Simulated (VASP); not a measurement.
# Cu in VASP: notebook

Aim: see how the results for Cu move with the level of theory and the settings. Levels: PBE, HSE06, PBE0. Tasks: single point.

Everything below comes from runs of VASP 6.6.1. Logs are shortened: lines on timing, memory, paths and dates and some standing lists are left out, and cuts for length are marked.

### Step 1. The cell of the first run

The cell holds a single atom in a box, 1 atom: a = 14.000 Å, b = 14.400 Å, c = 14.800 Å, α = 90.00°, β = 90.00°, γ = 90.00°.

### Step 2. Single point, PBE, collinear spin

File INCAR:

```
PREC     = Accurate       # precision mode
ENCUT    = 520            # plane-wave cutoff, eV
EDIFF    = 1E-6           # SCF threshold, eV
ISMEAR   = -1             # smearing method
SIGMA    = 0.01           # smearing width, eV
LREAL    = F              # projectors in reciprocal space
LASPH    = T              # aspherical terms in the spheres
NELM     = 200            # most SCF steps
ALGO     = Normal         # electronic algorithm
ISIF     = 2              # what is computed and relaxed
LWAVE    = F              # write WAVECAR
LCHARG   = T              # write CHGCAR
ISPIN    = 2              # spin polarisation
MAGMOM   = 1              # initial moments
LORBIT   = 11             # projections on sites
LMAXMIX  = 4              # l up to which the mixer works
GGA      = PE             # functional
LELF     = T              # ELF
LVHAR    = T            
ISYM     = 0            
NBANDS   = 16             # bands
GGA_COMPAT= F
```

File KPOINTS:

```
regular mesh
0
Gamma
  1 1 1
```

File POSCAR:

```
Cu
1.0
   14.0000000000      0.0000000000      0.0000000000
    0.0000000000     14.4000000000      0.0000000000
    0.0000000000      0.0000000000     14.8000000000
Cu
1
Direct
    0.5000000000      0.5000000000      0.5000000000
```

Potentials or basis: VASP PAW PBE potentials, release 64 (Cu).

The run is started by

```console
$ cat potpaw_PBE.64/Cu/POTCAR > POTCAR
$ mpirun -np 1 vasp_gam > vasp.out
```

OUTCAR:

```text
PREC = Accurate
   ENCUT = 520
   EDIFF = 1E-6
   ISMEAR = -1
   LREAL = F
   LASPH = T
   NELM = 200
   ISIF = 2
   ISPIN = 2
   LORBIT = 11
   GGA = PE
   ISYM = 0

 ion  position               nearest neighbor table
   1  0.500  0.500  0.500-

IMPORTANT INFORMATION: All symmetrisations will be switched off!
NOSYMM: (Re-)initialisation of all symmetry stuff for point group C_1.

----------------------------------------------------------------------------------------

                                     Primitive cell

  volume of cell :    2983.6800

  direct lattice vectors                    reciprocal lattice vectors
    14.000000000  0.000000000  0.000000000     0.071428571  0.000000000  0.000000000
     0.000000000 14.400000000  0.000000000     0.000000000  0.069444444  0.000000000
     0.000000000  0.000000000 14.800000000     0.000000000  0.000000000  0.067567568

  length of vectors
    14.000000000 14.400000000 14.800000000     0.071428571  0.069444444  0.067567568

  position of ions in fractional coordinates (direct lattice)
     0.500000000  0.500000000  0.500000000

  ion indices of the primitive-cell ions
   primitive index   ion index
                 1           1

----------------------------------------------------------------------------------------

 KPOINTS: regular mesh

Automatic generation of k-mesh.
 Grid dimensions read from file:
 generate k-points for:    1    1    1

 Generating k-lattice:

  Cartesian coordinates                     Fractional coordinates (reciprocal lattice)
     0.071428571  0.000000000  0.000000000     1.000000000  0.000000000  0.000000000
     0.000000000  0.069444444  0.000000000     0.000000000  1.000000000  0.000000000
     0.000000000  0.000000000  0.067567568     0.000000000  0.000000000  1.000000000

  Length of vectors
     0.071428571  0.069444444  0.067567568

  Shift w.r.t. Gamma in fractional coordinates (k-lattice)
     0.000000000  0.000000000  0.000000000

 Subroutine IBZKPT returns following result:
 ===========================================

 Found      1 irreducible k-points:

 Following reciprocal coordinates:
            Coordinates               Weight
  0.000000  0.000000  0.000000      1.000000
   k-points           NKPTS =      1   k-points in BZ     NKDIM =      1   number of bands    NBANDS=     16
   number of dos      NEDOS =    301   number of ions     NIONS =      1
   total plane-waves  NPLWV = ******
   dimension x,y,z NGX =   108 NGY =  108 NGZ =  112
   dimension x,y,z NGXF=   216 NGYF=  216 NGZF=  224
   ions per type =               1
   NGX,Y,Z   is equivalent  to a cutoff of  12.82, 12.47, 12.58 a.u.
   NGXF,Y,Z  is equivalent  to a cutoff of  25.65, 24.94, 25.16 a.u.
 SYSTEM =  unknown system
   PREC   = accura    normal or accurate (medium, high low for compatibility)
   ISTART =      0    job   : 0-new  1-cont  2-samecut
   ICHARG =      2    charge: 1-file 2-atom 10-const
   ISPIN  =      2    spin polarized calculation?
   LNONCOLLINEAR =      F non collinear calculations
   LSORBIT =      F    spin-orbit coupling
   LASPH  =      T    aspherical Exc in radial PAW
   ENCUT  =  520.0 eV  38.22 Ry    6.18 a.u.  26.03 26.77 27.52*2*pi/ulx,y,z
   NELM   =    200;   NELMIN=  2; NELMDL= -5     # of ELM steps
   EDIFF  = 0.1E-05   stopping-criterion for ELM
   LREAL  =      F    real-space projection
   EDIFFG = 0.1E-04   stopping-criterion for IOM
   NSW    =      0    number of steps for IOM
   IBRION =     -1    ionic relax: 0-MD 1-quasi-New 2-CG
   NFREE  =      0    steps in history (QN), initial steepest desc. (CG)
   ISIF   =      2    stress and relaxation
   ISYM   =      0    0-nonsym 1-usesym 2-fastsym
   POTIM  = 0.5000    time-step for ionic-motion
   TEBEG  =    0.0;   TEEND  =   0.0 temperature during run
   PSTRESS=    0.0 pullay stress
   NELECT =      11.0000    total number of electrons
   NUPDOWN=      -1.0000    fix difference up-down
   EMIN   =  10.00;   EMAX   =-10.00  energy-range for DOS
   EFERMI =   0.00;   METHOD = LEGACY
   ISMEAR =    -1;   SIGMA  =   0.01  broadening in eV -4-tet -1-fermi 0-gaus
   EFERMI_NEDOS =   21; number of points for ismear=-14 and -15
   IALGO  =     38    algorithm
   IMIX   =      4    mixing-type and parameters
     AMIX     =   0.40;   BMIX     =  1.00
     AMIX_MAG =   1.60;   BMIX_MAG =  1.00
  volume/ion in A,a.u.               =    2983.68     20134.87
  Fermi-wavevector in a.u.,A,eV,Ry     =   0.252904  0.477918  0.870232  0.063960
  Thomas-Fermi vector in A             =   1.072337
   LORBIT       =     11    0 simple, 1 ext, 2 COOP (PROOUT), +10 PAW based schemes
   GGA     = PE    functional components
   LHFCALC =     F    Hartree Fock is set to
   AEXX    =    0.0000 exact exchange contribution
   IVDW    =     0    specifies the selected vdW correction
   LEPSILON=     F    determine dielectric tensor
   LRPA    =     F    only Hartree local field effects (RPA)
 spin polarized calculation
  energy-cutoff  :      520.00
  volume of cell :     2983.68
 maximum number of plane-waves:     40220
 NGX is ok and might be reduce to   108

 number of electron      11.0000021 magnetization       1.0000000

 Free energy of the ion-electron system (eV)
  ---------------------------------------------------
  ext. energy  EPLUGINS =         0.00000000
  ---------------------------------------------------
  free energy    TOTEN  =        -0.24263247 eV

  energy without entropy =       -0.24263247  energy(sigma->0) =       -0.24263247

 E-fermi :  -4.5860     XC(G=0):  -0.2955

 val. band max:       -4.8395023057   @ k =   0.0000   0.0000   0.0000
 cond. band min:      -4.0083375928   @ k =   0.0000   0.0000   0.0000
 fundamental gap:      0.8311647129
 Fermi energy:        -4.5860197915

 spin component 1

 k-point     1 :       0.0000    0.0000    0.0000
  band No.  band energies     occupation
      1      -5.0063      1.00000
      2      -5.0063      1.00000
      3      -5.0063      1.00000
      4      -5.0063      1.00000
      5      -5.0062      1.00000
      6      -4.9503      1.00000
      7      -0.9028      0.00000
      8      -0.9013      0.00000
      9      -0.8996      0.00000
     10      -0.1513      0.00000
     11       0.5453      0.00000
     12       0.5795      0.00000
     13       0.6731      0.00000
     14       0.7264      0.00000
     15       0.7620      0.00000
     16       0.8014      0.00000
 Fermi energy:        -4.5860197915

 spin component 2

 k-point     1 :       0.0000    0.0000    0.0000
  band No.  band energies     occupation
      1      -4.8395      1.00000
      2      -4.8395      1.00000
      3      -4.8395      1.00000
      4      -4.8395      1.00000
      5      -4.8395      1.00000
      6      -4.0083      0.00000
      7      -0.1159      0.00000
      8      -0.1123      0.00000
      9      -0.1077      0.00000
     10       0.0193      0.00000
     11       0.6773      0.00000
     12       0.7193      0.00000
     13       0.8392      0.00000
     14       0.8420      0.00000
     15       0.8746      0.00000
     16       0.9124      0.00000

------------------------ aborting loop because EDIFF is reached ----------------------------------------

  FORCE on cell =-STRESS in cart. coord.  units (eV):
  Direction    XX          YY          ZZ          XY          YZ          ZX
  --------------------------------------------------------------------------------------
  -------------------------------------------------------------------------------------
  Total       -0.0031652     -0.0065645     -0.0055838     -0.0000048      0.0000029     -0.0000066
  in kB       -0.0016996     -0.0035250     -0.0029984     -0.0000026      0.0000015     -0.0000035
  external PRESSURE =      -0.0027410 kB  Pullay stress =       0.0000000 kB

 VOLUME and BASIS-vectors are now :
 -----------------------------------------------------------------------------
  energy-cutoff  :      520.00
  volume of cell :     2983.68
      direct lattice vectors                 reciprocal lattice vectors
    14.000000000  0.000000000  0.000000000     0.071428571  0.000000000  0.000000000
     0.000000000 14.400000000  0.000000000     0.000000000  0.069444444  0.000000000
     0.000000000  0.000000000 14.800000000     0.000000000  0.000000000  0.067567568

 POSITION                                       TOTAL-FORCE (eV/Angst)
 -----------------------------------------------------------------------------------
      7.00000      7.20000      7.40000         0.000000     -0.000000     -0.000000
 -----------------------------------------------------------------------------------
    total drift:                                0.000000     -0.000000     -0.000000

  FREE ENERGIE OF THE ION-ELECTRON SYSTEM (eV)
  ---------------------------------------------------
  free  energy   TOTEN  =        -0.2426324745 eV

  energy  without entropy=       -0.2426324744  energy(sigma->0) =       -0.24263247

 total charge

# of ion       s       p       d       tot
------------------------------------------
    1        0.348   0.000   9.430   9.779

 magnetization (x)

# of ion       s       p       d       tot
------------------------------------------
    1        0.348   0.000  -0.039   0.309
```

It took 8.5 min on 1 thread of Oxide Virtual Turin-like, shared host; peak memory 2.7 GiB.

Results:

- Free energy: -0.2426 eV
- Pressure: 0.0 GPa
- Band gap on the k mesh: 0.83 eV
- Net moment: 1.00 μB per cell
- Site moments: Cu +0.31 μB
- Valence electrons inside the program's atomic spheres: Cu 9.78

### Step 3. Single point, HSE06, collinear spin

POSCAR is that of step 2.

File INCAR.step1:

```
  ALGO = Normal
  EDIFF = 1E-5
  ENCUT = 520
  GGA = PE
  GGA_COMPAT = F
  ISIF = 2
  ISMEAR = -1
  ISPIN = 2
  ISYM = 0
  LASPH = T
  LMAXMIX = 4
  LORBIT = 11
  LREAL = F
  LWAVE = T
  MAGMOM = 1
  NBANDS = 16
  NELM = 200
  PREC = Accurate
  SIGMA = 0.01
```

File INCAR.step2:

```
  ALGO = Normal
  EDIFF = 1E-6
  ENCUT = 520
  GGA = PE
  GGA_COMPAT = F
  HFSCREEN = 0.2079
  ISIF = 2
  ISMEAR = -1
  ISPIN = 2
  ISTART = 1
  ISYM = 0
  LASPH = T
  LCHARG = T
  LELF = T
  LHFCALC = T
  LMAXMIX = 4
  LORBIT = 11
  LREAL = F
  LVHAR = T
  LWAVE = F
  MAGMOM = 1
  NBANDS = 16
  NELM = 200
  PREC = Accurate
  PRECFOCK = Normal
  SIGMA = 0.01
```

File KPOINTS:

```
k-points
0
Gamma
  1 1 1
```

Potentials or basis: VASP PAW PBE potentials, release 64 (Cu).

The run is started by

```console
$ cat potpaw_PBE.64/Cu/POTCAR > POTCAR
$ cp INCAR.step1 INCAR
$ mpirun -np 1 vasp_gam > vasp.out
$ cp INCAR.step2 INCAR
$ mpirun -np 1 vasp_gam > vasp.out
```

OUTCAR:

```text
EDIFF = 1E-6
   ENCUT = 520
   GGA = PE
   HFSCREEN = 0.2079
   ISIF = 2
   ISMEAR = -1
   ISPIN = 2
   ISTART = 1
   ISYM = 0
   LASPH = T
   LHFCALC = T
   LORBIT = 11
   LREAL = F
   NELM = 200
   PREC = Accurate
   PRECFOCK = Normal

 ion  position               nearest neighbor table
   1  0.500  0.500  0.500-

IMPORTANT INFORMATION: All symmetrisations will be switched off!
NOSYMM: (Re-)initialisation of all symmetry stuff for point group C_1.

----------------------------------------------------------------------------------------

                                     Primitive cell

  volume of cell :    2983.6800

  direct lattice vectors                    reciprocal lattice vectors
    14.000000000  0.000000000  0.000000000     0.071428571  0.000000000  0.000000000
     0.000000000 14.400000000  0.000000000     0.000000000  0.069444444  0.000000000
     0.000000000  0.000000000 14.800000000     0.000000000  0.000000000  0.067567568

  length of vectors
    14.000000000 14.400000000 14.800000000     0.071428571  0.069444444  0.067567568

  position of ions in fractional coordinates (direct lattice)
     0.500000000  0.500000000  0.500000000

  ion indices of the primitive-cell ions
   primitive index   ion index
                 1           1

----------------------------------------------------------------------------------------

 KPOINTS: k-points

Automatic generation of k-mesh.
 Grid dimensions read from file:
 generate k-points for:    1    1    1

 Generating k-lattice:

  Cartesian coordinates                     Fractional coordinates (reciprocal lattice)
     0.071428571  0.000000000  0.000000000     1.000000000  0.000000000  0.000000000
     0.000000000  0.069444444  0.000000000     0.000000000  1.000000000  0.000000000
     0.000000000  0.000000000  0.067567568     0.000000000  0.000000000  1.000000000

  Length of vectors
     0.071428571  0.069444444  0.067567568

  Shift w.r.t. Gamma in fractional coordinates (k-lattice)
     0.000000000  0.000000000  0.000000000

 Subroutine IBZKPT returns following result:
 ===========================================

 Found      1 irreducible k-points:

 Following reciprocal coordinates:
            Coordinates               Weight
  0.000000  0.000000  0.000000      1.000000
   k-points           NKPTS =      1   k-points in BZ     NKDIM =      1   number of bands    NBANDS=     16
   number of dos      NEDOS =    301   number of ions     NIONS =      1
   total plane-waves  NPLWV = ******
   dimension x,y,z NGX =   108 NGY =  108 NGZ =  112
   dimension x,y,z NGXF=   216 NGYF=  216 NGZF=  224
   ions per type =               1
   NGX,Y,Z   is equivalent  to a cutoff of  12.82, 12.47, 12.58 a.u.
   NGXF,Y,Z  is equivalent  to a cutoff of  25.65, 24.94, 25.16 a.u.
 SYSTEM =  unknown system
   PREC   = accura    normal or accurate (medium, high low for compatibility)
   ISTART =      1    job   : 0-new  1-cont  2-samecut
   ICHARG =      0    charge: 1-file 2-atom 10-const
   ISPIN  =      2    spin polarized calculation?
   LNONCOLLINEAR =      F non collinear calculations
   LSORBIT =      F    spin-orbit coupling
   LASPH  =      T    aspherical Exc in radial PAW
   ENCUT  =  520.0 eV  38.22 Ry    6.18 a.u.  26.03 26.77 27.52*2*pi/ulx,y,z
   NELM   =    200;   NELMIN=  2; NELMDL=  0     # of ELM steps
   EDIFF  = 0.1E-05   stopping-criterion for ELM
   LREAL  =      F    real-space projection
   EDIFFG = 0.1E-04   stopping-criterion for IOM
   NSW    =      0    number of steps for IOM
   IBRION =     -1    ionic relax: 0-MD 1-quasi-New 2-CG
   NFREE  =      0    steps in history (QN), initial steepest desc. (CG)
   ISIF   =      2    stress and relaxation
   ISYM   =      0    0-nonsym 1-usesym 2-fastsym
   POTIM  = 0.5000    time-step for ionic-motion
   TEBEG  =    0.0;   TEEND  =   0.0 temperature during run
   PSTRESS=    0.0 pullay stress
   NELECT =      11.0000    total number of electrons
   NUPDOWN=      -1.0000    fix difference up-down
   EMIN   =  10.00;   EMAX   =-10.00  energy-range for DOS
   EFERMI =   0.00;   METHOD = LEGACY
   ISMEAR =    -1;   SIGMA  =   0.01  broadening in eV -4-tet -1-fermi 0-gaus
   EFERMI_NEDOS =   21; number of points for ismear=-14 and -15
   IALGO  =     38    algorithm
   IMIX   =      1    mixing-type and parameters
     AMIX     =   0.40;   BMIX     =  1.00
     AMIX_MAG =   1.60;   BMIX_MAG =  1.00
  volume/ion in A,a.u.               =    2983.68     20134.87
  Fermi-wavevector in a.u.,A,eV,Ry     =   0.252904  0.477918  0.870232  0.063960
  Thomas-Fermi vector in A             =   1.072337
   LORBIT       =     11    0 simple, 1 ext, 2 COOP (PROOUT), +10 PAW based schemes
   GGA     = PE    functional components
   LHFCALC =     T    Hartree Fock is set to
   PRECFOCK=normal    Normal, Fast or Accurate (Low or Medium for compatibility)
   ENCUT4O =  -1.0   cutoff for four orbital integrals eV
   NKREDX  =     1    reduce k-point grid by
   NKREDY  =     1    reduce k-point grid by
   NKREDZ  =     1    reduce k-point grid by
   AEXX    =    0.2500 exact exchange contribution
   HFSCREEN=    0.2079 screening length (either q_TF or 0.3 A-1)
   HFSCREENC=   0.2079 screening length for correlation (either q_TF or 0.3 A-1)
   ENCUTFOCK=  -1.0 apply spherical cutoff to Coloumb kernel
   IVDW    =     0    specifies the selected vdW correction
   LEPSILON=     F    determine dielectric tensor
   LRPA    =     F    only Hartree local field effects (RPA)
 spin polarized calculation
  energy-cutoff  :      520.00
  volume of cell :     2983.68
 maximum number of plane-waves:     40220
 NGX is ok and might be reduce to   108

 number of electron      11.0000021 magnetization       1.0000000

 Free energy of the ion-electron system (eV)
  ---------------------------------------------------
  ext. energy  EPLUGINS =         0.00000000
  ---------------------------------------------------
  free energy    TOTEN  =        -0.57670522 eV

  energy without entropy =       -0.57670522  energy(sigma->0) =       -0.57670522

 E-fermi :  -4.8730     XC(G=0):  -0.2980

 val. band max:       -5.1160052385   @ k =   0.0000   0.0000   0.0000
 cond. band min:      -3.1496099745   @ k =   0.0000   0.0000   0.0000
 fundamental gap:      1.9663952641
 Fermi energy:        -4.8729937797

 spin component 1

 k-point     1 :       0.0000    0.0000    0.0000
  band No.  band energies     occupation
      1      -6.5912      1.00000
      2      -6.5912      1.00000
      3      -6.5912      1.00000
      4      -6.5912      1.00000
      5      -6.5912      1.00000
      6      -5.1160      1.00000
[... 8 lines left out ...]
     15       0.7474      0.00000
     16       0.7857      0.00000
 Fermi energy:        -4.8729937797

 spin component 2

 k-point     1 :       0.0000    0.0000    0.0000
  band No.  band energies     occupation
      1      -6.4947      1.00000
      2      -6.4947      1.00000
      3      -6.4947      1.00000
      4      -6.4947      1.00000
      5      -6.4947      1.00000
      6      -3.1496      0.00000
[... 8 lines left out ...]
     15       0.8914      0.00000
     16       0.9227      0.00000

------------------------ aborting loop because EDIFF is reached ----------------------------------------

  FORCE on cell =-STRESS in cart. coord.  units (eV):
  Direction    XX          YY          ZZ          XY          YZ          ZX
  --------------------------------------------------------------------------------------
  -------------------------------------------------------------------------------------
  Total       -0.0062089     -0.0091944     -0.0080050     -0.0000001     -0.0000000      0.0000000
  in kB       -0.0033341     -0.0049372     -0.0042985     -0.0000000     -0.0000000      0.0000000
  external PRESSURE =      -0.0041899 kB  Pullay stress =       0.0000000 kB

 VOLUME and BASIS-vectors are now :
 -----------------------------------------------------------------------------
  energy-cutoff  :      520.00
  volume of cell :     2983.68
      direct lattice vectors                 reciprocal lattice vectors
    14.000000000  0.000000000  0.000000000     0.071428571  0.000000000  0.000000000
     0.000000000 14.400000000  0.000000000     0.000000000  0.069444444  0.000000000
     0.000000000  0.000000000 14.800000000     0.000000000  0.000000000  0.067567568

 POSITION                                       TOTAL-FORCE (eV/Angst)
 -----------------------------------------------------------------------------------
      7.00000      7.20000      7.40000         0.000019     -0.000014      0.000019
 -----------------------------------------------------------------------------------
    total drift:                                0.000019     -0.000014      0.000019

  FREE ENERGIE OF THE ION-ELECTRON SYSTEM (eV)
  ---------------------------------------------------
  free  energy   TOTEN  =        -0.5767052177 eV

  energy  without entropy=       -0.5767052177  energy(sigma->0) =       -0.57670522

 total charge

# of ion       s       p       d       tot
------------------------------------------
    1        0.342   0.000   9.490   9.832

 magnetization (x)

# of ion       s       p       d       tot
------------------------------------------
    1        0.342   0.000  -0.034   0.308
```

Run time: 28 min. Hardware: 1 thread of Oxide Virtual Turin-like, shared host; peak memory 2.8 GiB.

What came out:

```yaml
Free_energy: -0.5767 eV
Pressure: 0.0 GPa
Band_gap_on_the_k_mesh: 1.97 eV
Net_moment: 1.00 μB per cell
Site_moments: Cu +0.31 μB
Valence_electrons_inside_the_program's_atomic_spheres: Cu 9.83
```

Caveat: the PAW data sets were made with another functional, which shifts forces and pressure a little.

(Continued in part 2 of 2.)
